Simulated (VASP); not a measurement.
Input of a VASP 6.6.1 run:

Contents of INCAR:

```
PREC = Accurate
ENCUT = 520
EDIFF = 1E-7
ISMEAR = 0
SIGMA = 0.1
LREAL = F
LASPH = T
NELM = 150
ALGO = Normal
ISIF = 2
LWAVE = F
LCHARG = F
ISPIN = 2
MAGMOM = 0 0 0 3 -3 -3
LORBIT = 11
LMAXMIX = 4
GGA = PE
NBANDS = 31
```

The input KPOINTS:

```
Automatic mesh
0
Gamma
  6 6 6
```

File POSCAR:

```
AlCo
1.0
   -1.8491218261      1.8491218261      5.8544763502
    1.8491218261     -1.8491218261      5.8544763502
    1.8491218261      1.8491218261     -5.8544763502
Al Co
3 3
Direct
    0.4108352342     -0.0891647658      0.5000000000
   -0.0891647658      0.4108352342      0.5000000000
    0.5939350875      0.5939350875      0.0000000000
    0.7875942966      0.7875942966      0.0000000000
    0.2485216181      0.2485216181      0.0000000000
    0.0482785293      0.0482785293      0.0000000000
```

Potentials or basis: VASP PAW PBE potentials, release 64 (Al, Co).

Run with:

```sh
$ cat potpaw_PBE.64/Al/POTCAR potpaw_PBE.64/Co/POTCAR > POTCAR
$ mpirun -np 1 vasp_std > vasp.out
```

Question: Predict the largest force.

Answer: 0.022 eV/Å.

Question: Predict the site moments.

Answer: Al +0.01; Co -0.25, -1.20, -0.01 μB.

Question: Estimate the pressure.

Answer: -0.1 GPa.

Forces on the atoms (eV/Å):
```
Al   0.000  0.000 -0.022
Al   0.000  0.000 -0.022
Al   0.000  0.000  0.017
Co   0.000  0.000 -0.004
Co   0.000  0.000  0.019
Co   0.000  0.000  0.012
```

Time and hardware: the PBE single point behind this (6 atoms in its input) took 9.4 min of wall time on one MPI rank of Intel Xeon Platinum 8375C (Ice Lake). The host was shared with other jobs, which can slow a run.
